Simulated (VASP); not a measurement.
TaBiO:

```
Ta Bi O
1.0
     3.95598    0.00000    0.00000
     0.00000    3.95598    0.00000
     0.00000    0.00000    4.49375
Ta Bi O
1 1 1
Direct
  0.00000 0.00000 0.00000
  0.00000 0.00000 0.50000
  0.50000 0.50000 0.50000
```

The cell was generated, and may not be a known phase.

* Program: VASP 6.6.1
* Task: relaxation of cell and atoms
* Functional: PBE
* Potentials or basis: VASP PAW PBE potentials, release 64 (Ta_pv, Bi_d, O)
* Cutoff: 600 eV
* k mesh: 4 × 4 × 3
* Occupations: gaussian, width 0.15 eV
* Spin: no spin polarisation

At the start: pressure 27.3 GPa; volume 23.44 Å³/atom.

Problem. Where does the relaxation end?

Solution. Over 8 steps the energy falls by 2261.4 meV/atom and the volume is 21.19 Å³/atom (-9.6 %); space group P4/mmm (No. 123, to 0.1 Å) before and after.

The path:
```csv
step,energy change (eV),largest force (eV/Å),pressure (GPa),volume (Å³)
1,0.0000,0.0000,27.27,70.33
2,-3.1405,0.0000,-19.48,101.19
3,-4.9413,0.0000,-15.33,86.97
4,-4.9541,0.0000,-14.88,86.28
5,-4.9481,0.0000,-13.72,84.82
6,-6.7792,0.0000,0.74,63.28
7,-6.7829,0.0000,-0.53,63.95
8,-6.7842,0.0000,-0.05,63.57
```

Final structure:
```
Ta Bi O
1.0
     3.26936    0.00000    0.00000
     0.00000    3.26936    0.00000
     0.00000    0.00000    5.94780
Ta Bi O
1 1 1
Direct
  0.00000 0.00000 0.00000
  0.00000 0.00000 0.50000
  0.50000 0.50000 0.50000
```

Caveat: the k points lie up to 0.48 Å⁻¹ apart in the final cell, too coarse for converged energies and pressures of a metal; a cell axis changed by over 15 % at a fixed basis, so the end point is rough.

Cost: the PBE cell relaxation behind this (3 atoms in its input) needed 2.9 min (wall time) on one MPI rank of Intel Xeon (Emerald Rapids). Launch command: `mpirun -np 1 vasp_std > vasp.out`. The host was shared, so the time is rough.
